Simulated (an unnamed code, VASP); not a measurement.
Sn in VASP and in the unnamed code

```
Sn
1.0
    -1.76970    1.81994    2.33834
     1.76970   -1.81994    2.33834
     1.76970    1.81994   -2.33834
Sn
1
Direct
  0.00000 0.00000 0.00000
```

Change from the starting cell: strain +0.025 along x and y, +0.000 along z, atoms carried along.

Alike in both runs: task single point; functional PBEsol; k mesh 20 × 20 × 20; occupations gaussian, width 0.15 eV; no spin polarisation.

|  | VASP | unnamed code |
| --- | --- | --- |
| version | VASP 6.6.1 | unnamed code |
| potentials or method | VASP PAW PBE potentials, release 64 (Sn_d) | scalar-relativistic, plane waves, PAW |
| plane-wave cutoff (eV) | 520 | 420 |
| valence electrons in the cell | 14 | 14 |

```tsv
	VASP	unnamed code	unnamed code less VASP
gap on the k mesh at the Fermi level (eV)	none	none	-
pressure (GPa)	-5.3	-5.3	+0.06
traceless stress, the component that is largest in VASP (GPa)	-0.33	-0.33	0.000
```

VASP's potentials were made for PBE, not for PBEsol. A gap of «none» marks a metal or a gap that the smearing closes. With one functional, cell and mesh, what is left measures potentials, basis and numerics.

Time and hardware:

|  | VASP | unnamed code |
| --- | --- | --- |
| wall time | not given | 29 s |
| run on | 1 core | 1 thread |
| processor | Intel Xeon 6975P-C (Granite Rapids) | Arm Neoverse V1 |
| launch command | `mpirun -np 1 vasp_std > vasp.out` | `dft run input.yaml --threads 1 --pin off --max-ram 2560MiB --backend cpu --events-out ev --progress --plain --runs-dir out` |

Each run was timed once on a host shared with other jobs, which can slow it. A run may also have computed things that aren't shown. The unnamed code was a development build. These times show the scale of the cost.
